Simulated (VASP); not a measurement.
# C (P6/mmm) in VASP: single point with LDA

Aim: the single point of C with LDA.

All numbers are computed with VASP 6.6.1; they aren't measurements. Logs are shortened: lines on timing, memory, paths and dates and some standing lists are left out, and cuts for length are marked.

### Step 1. The cell of the first run

The structure is hexagonal, space group P6/mmm (No. 191). The conventional cell has a = 3.342 Å, b = 3.342 Å, c = 5.465 Å, α = 90.00°, β = 90.00°, γ = 120.00°. Within 4.4 Å of C (site symmetry 6/mmm) lie 6 C at 3.34 Å.

### Step 2. Single point, LDA

Contents of INCAR:

```
SYSTEM = C
ALGO     = Normal         ! electronic algorithm
EDIFF    = 1E-6           ! SCF threshold, eV
ENCUT    = 600            ! plane-wave cutoff, eV
GGA_COMPAT= .FALSE.      
ISIF     = 2              ! what is computed and relaxed
ISMEAR   = -1             ! smearing method
LASPH    = .TRUE.         ! aspherical terms in the spheres
LCHARG   = .TRUE.         ! write CHGCAR
LELF     = .TRUE.         ! ELF
LREAL    = .FALSE.        ! projectors in reciprocal space
LVHAR    = .TRUE.       
LWAVE    = .FALSE.        ! write WAVECAR
NBANDS   = 8              ! bands
NELM     = 120            ! most SCF steps
PREC     = Accurate       ! precision mode
SIGMA    = 0.02           ! smearing width, eV
```

Contents of KPOINTS:

```
k-points
0
G
  8 8 4
  0 0 0
```

Contents of POSCAR:

```
C
1.0
    3.3419110000      0.0000000000      0.0000000000
   -1.6709560000      2.8941800000      0.0000000000
    0.0000000000      0.0000000000      5.4651050000
C
1
Direct
    0.6666666667      0.3333333333      0.9958210000
```

Potentials or basis: VASP PAW LDA potentials, release 64 (C).

Launch:

```bash
cat potpaw_LDA.64/C/POTCAR > POTCAR
mpirun -np 1 vasp_std > vasp.out
```

OUTCAR:

```text
SYSTEM = C
   EDIFF = 1E-6
   ENCUT = 600
   ISIF = 2
   ISMEAR = -1
   LASPH = .TRUE.
   LREAL = .FALSE.
   NELM = 120
   PREC = Accurate

 ion  position               nearest neighbor table
   1  0.667  0.333  0.996-

  LATTYP: Found a hexagonal cell.
 ALAT       =     3.3419110000
 C/A-ratio  =     1.6353233225

  Lattice vectors:

 A1 = (   3.3419110000,   0.0000000000,   0.0000000000)
 A2 = (  -1.6709560000,   2.8941800000,   0.0000000000)
 A3 = (   0.0000000000,   0.0000000000,   5.4651050000)

Analysis of symmetry for initial positions (statically):
=====================================================================
 Subroutine PRICEL returns:
 Original cell was already a primitive cell.

 Routine SETGRP: Setting up the symmetry group for a
 hexagonal supercell.

 Subroutine GETGRP returns: Found 24 space group operations
 (whereof  6 operations were pure point group operations)
 out of a pool of 24 trial point group operations.

The static configuration has the point symmetry C_3v.
 The point group associated with its full space group is D_6h.

Analysis of symmetry for dynamics (positions and initial velocities):
=====================================================================
 Subroutine PRICEL returns:
 Original cell was already a primitive cell.

 Routine SETGRP: Setting up the symmetry group for a
 hexagonal supercell.

 Subroutine GETGRP returns: Found 24 space group operations
 (whereof  6 operations were pure point group operations)
 out of a pool of 24 trial point group operations.

The dynamic configuration has the point symmetry C_3v.
 The point group associated with its full space group is D_6h.

 Subroutine INISYM returns: Found 24 space group operations
 (whereof  6 operations are pure point group operations),
 and found     1 'primitive' translations

----------------------------------------------------------------------------------------

                                     Primitive cell

  volume of cell :      52.8590

  direct lattice vectors                    reciprocal lattice vectors
     3.341911000  0.000000000  0.000000000     0.299229991  0.172760557  0.000000000
    -1.670956000  2.894180000  0.000000000     0.000000000  0.345521011  0.000000000
     0.000000000  0.000000000  5.465105000     0.000000000  0.000000000  0.182979101

  length of vectors
     3.341911000  3.341911403  5.465105000     0.345521053  0.345521011  0.182979101

  position of ions in fractional coordinates (direct lattice)
     0.666666667  0.333333333  0.995821000

  ion indices of the primitive-cell ions
   primitive index   ion index
                 1           1

----------------------------------------------------------------------------------------

 KPOINTS: k-points

Automatic generation of k-mesh.
 Grid dimensions read from file:
 generate k-points for:    8    8    4

 Generating k-lattice:

  Cartesian coordinates                     Fractional coordinates (reciprocal lattice)
     0.037403749  0.021595070  0.000000000     0.125000000  0.000000000  0.000000000
     0.000000000  0.043190126  0.000000000     0.000000000  0.125000000  0.000000000
     0.000000000  0.000000000  0.045744775     0.000000000  0.000000000  0.250000000

  Length of vectors
     0.043190132  0.043190126  0.045744775

  Shift w.r.t. Gamma in fractional coordinates (k-lattice)
     0.000000000  0.000000000  0.000000000

 Subroutine IBZKPT returns following result:
 ===========================================

 Found     30 irreducible k-points:

 Following reciprocal coordinates:
            Coordinates               Weight
  0.000000  0.000000  0.000000      1.000000
  0.125000  0.000000  0.000000      6.000000
  0.250000  0.000000  0.000000      6.000000
  0.375000  0.000000  0.000000      6.000000
  0.500000  0.000000  0.000000      3.000000
  0.125000  0.125000  0.000000      6.000000
[... 16 lines left out ...]
  0.250000  0.000000  0.500000      6.000000
  0.375000  0.000000  0.500000      6.000000
 [... further k-points ...]
   k-points           NKPTS =     30   k-points in BZ     NKDIM =     30   number of bands    NBANDS=      8
   number of dos      NEDOS =    301   number of ions     NIONS =      1
   total plane-waves  NPLWV =  37632
   dimension x,y,z NGX =    28 NGY =   28 NGZ =   48
   dimension x,y,z NGXF=    56 NGYF=   56 NGZF=   96
   ions per type =               1
   NGX,Y,Z   is equivalent  to a cutoff of  13.93, 13.93, 14.60 a.u.
   NGXF,Y,Z  is equivalent  to a cutoff of  27.86, 27.86, 29.20 a.u.
 SYSTEM =  C
   PREC   = accura    normal or accurate (medium, high low for compatibility)
   ISTART =      0    job   : 0-new  1-cont  2-samecut
   ICHARG =      2    charge: 1-file 2-atom 10-const
   ISPIN  =      1    spin polarized calculation?
   LNONCOLLINEAR =      F non collinear calculations
   LSORBIT =      F    spin-orbit coupling
   LASPH  =      T    aspherical Exc in radial PAW
   ENCUT  =  600.0 eV  44.10 Ry    6.64 a.u.   6.67  6.67 10.92*2*pi/ulx,y,z
   NELM   =    120;   NELMIN=  2; NELMDL= -5     # of ELM steps
   EDIFF  = 0.1E-05   stopping-criterion for ELM
   LREAL  =      F    real-space projection
   EDIFFG = 0.1E-04   stopping-criterion for IOM
   NSW    =      0    number of steps for IOM
   IBRION =     -1    ionic relax: 0-MD 1-quasi-New 2-CG
   NFREE  =      0    steps in history (QN), initial steepest desc. (CG)
   ISIF   =      2    stress and relaxation
   ISYM   =      2    0-nonsym 1-usesym 2-fastsym
   POTIM  = 0.5000    time-step for ionic-motion
   TEBEG  =    0.0;   TEEND  =   0.0 temperature during run
   PSTRESS=    0.0 pullay stress
   NELECT =       4.0000    total number of electrons
   NUPDOWN=      -1.0000    fix difference up-down
   EMIN   =  10.00;   EMAX   =-10.00  energy-range for DOS
   EFERMI =   0.00;   METHOD = LEGACY
   ISMEAR =    -1;   SIGMA  =   0.02  broadening in eV -4-tet -1-fermi 0-gaus
   EFERMI_NEDOS =   21; number of points for ismear=-14 and -15
   IALGO  =     38    algorithm
   IMIX   =      4    mixing-type and parameters
     AMIX     =   0.40;   BMIX     =  1.00
     AMIX_MAG =   1.60;   BMIX_MAG =  1.00
  volume/ion in A,a.u.               =      52.86       356.71
  Fermi-wavevector in a.u.,A,eV,Ry     =   0.692450  1.308541  6.523820  0.479487
  Thomas-Fermi vector in A             =   1.774386
   LORBIT       =      0    0 simple, 1 ext, 2 COOP (PROOUT), +10 PAW based schemes
   GGA     = CA    functional components
   LHFCALC =     F    Hartree Fock is set to
   AEXX    =    0.0000 exact exchange contribution
   IVDW    =     0    specifies the selected vdW correction
   LEPSILON=     F    determine dielectric tensor
   LRPA    =     F    only Hartree local field effects (RPA)
 non-spin polarized calculation
  energy-cutoff  :      600.00
  volume of cell :       52.86
 maximum number of plane-waves:      1786
 NGX is ok and might be reduce to    28

 number of electron       4.0000000 magnetization

 Free energy of the ion-electron system (eV)
  ---------------------------------------------------
  ext. energy  EPLUGINS =         0.00000000
  ---------------------------------------------------
  free energy    TOTEN  =        -1.63108305 eV

  energy without entropy =       -1.62846073  energy(sigma->0) =       -1.62977189

 E-fermi :  -4.2161     XC(G=0):  -5.0536

 val. band max:       -4.2930358812   @ k =   0.1250   0.1250   0.0000
 cond. band min:      -4.2144199855   @ k =   0.2500   0.0000   0.0000
 fundamental gap:      0.0786158958
 Fermi energy:        -4.2161313877

 k-point     1 :       0.0000    0.0000    0.0000
  band No.  band energies     occupation
      1     -13.0013      2.00000
      2      -4.5764      2.00000
      3      -2.6668      0.00000
      4      -2.6668      0.00000
      5       0.9081      0.00000
      6       6.2483      0.00000
      7       6.6356      0.00000
      8      12.9174      0.00000

 k-point     2 :       0.1250    0.0000    0.0000
  band No.  band energies     occupation
      1     -12.8792      2.00000
      2      -4.4745      2.00000
      3      -3.1060      0.00000
      4      -2.7491      0.00000
      5       1.2247      0.00000
      6       6.2505      0.00000
      7       7.0468      0.00000
      8      10.9468      0.00000

 k-point     3 :       0.2500    0.0000    0.0000
  band No.  band energies     occupation
      1     -12.5566      2.00000
      2      -4.2144      0.95724
      3      -4.0686      0.00125
      4      -2.9398      0.00000
      5       2.0793      0.00000
      6       6.2583      0.00000
      7       7.8457      0.00000
      8       8.8936      0.00000

 k-point     4 :       0.3750    0.0000    0.0000
  band No.  band energies     occupation
      1     -12.1809      2.00000
      2      -4.9778      2.00000
      3      -3.9310      0.00000
      4      -3.1199      0.00000
      5       3.3857      0.00000
      6       6.2769      0.00000
      7       6.9579      0.00000
      8       8.1974      0.00000

 k-point     5 :       0.5000    0.0000    0.0000
  band No.  band energies     occupation
      1     -12.0037      2.00000
      2      -5.3552      2.00000
      3      -3.8054      0.00000
      4      -3.1918      0.00000
      5       4.8791      0.00000
      6       5.3117      0.00000
      7       6.2919      0.00000
      8       7.9502      0.00000
[... 177 lines left out ...]
 k-point    22 :       0.1250    0.0000    0.5000
  band No.  band energies     occupation
      1     -12.8681      2.00000
      2      -4.6737      2.00000
      3      -3.0955      0.00000
      4      -2.7476      0.00000
      5       2.2366      0.00000
      6       4.4150      0.00000
      7       9.3048      0.00000
      8      11.2410      0.00000

 k-point    23 :       0.2500    0.0000    0.5000
  band No.  band energies     occupation
      1     -12.5472      2.00000
      2      -4.3673      1.99896
      3      -4.0510      0.00052
      4      -2.9377      0.00000
      5       2.7147      0.00000
      6       5.2925      0.00000
      7       9.2613      0.00000
      8       9.4555      0.00000

 k-point    24 :       0.3750    0.0000    0.5000
  band No.  band energies     occupation
      1     -12.1740      2.00000
      2      -4.9580      2.00000
      3      -4.0299      0.00018
      4      -3.1173      0.00000
      5       3.4845      0.00000
      6       6.2410      0.00000
      7       7.2133      0.00000
      8       8.2126      0.00000

 [... further k-points ...]
[... 5 lines left out ...]
  --------------------------------------------------------------------------------------
  -------------------------------------------------------------------------------------
  Total       -3.0904500     -3.0904504     -0.0449205      0.0000005      0.0000000      0.0000000
  in kB      -93.6727738    -93.6727853     -1.3615581      0.0000162      0.0000000      0.0000000
  external PRESSURE =     -62.9023724 kB  Pullay stress =       0.0000000 kB

 VOLUME and BASIS-vectors are now :
 -----------------------------------------------------------------------------
  energy-cutoff  :      600.00
  volume of cell :       52.86
      direct lattice vectors                 reciprocal lattice vectors
     3.341911000  0.000000000  0.000000000     0.299229991  0.172760557  0.000000000
    -1.670956000  2.894180000  0.000000000     0.000000000  0.345521011  0.000000000
     0.000000000  0.000000000  5.465105000     0.000000000  0.000000000  0.182979101

 POSITION                                       TOTAL-FORCE (eV/Angst)
 -----------------------------------------------------------------------------------
      1.67096      0.96473      5.44227        -0.000000     -0.000000      0.000000
 -----------------------------------------------------------------------------------
    total drift:                               -0.000000      0.000000      0.000000

  FREE ENERGIE OF THE ION-ELECTRON SYSTEM (eV)
  ---------------------------------------------------
  free  energy   TOTEN  =        -1.6310830542 eV

  energy  without entropy=       -1.6284607300  energy(sigma->0) =       -1.62977189
```

Run time: 12 s. Hardware: 1 thread of Intel Xeon 8481C, shared host; peak memory 0.15 GiB.

Results:

```
Free energy : -1.6311 eV
Pressure    : -6.3 GPa
```

Caveat: the stress differs along the axes, from -9 to -0 GPa; the nearest neighbours stand farther apart than a usual bond.
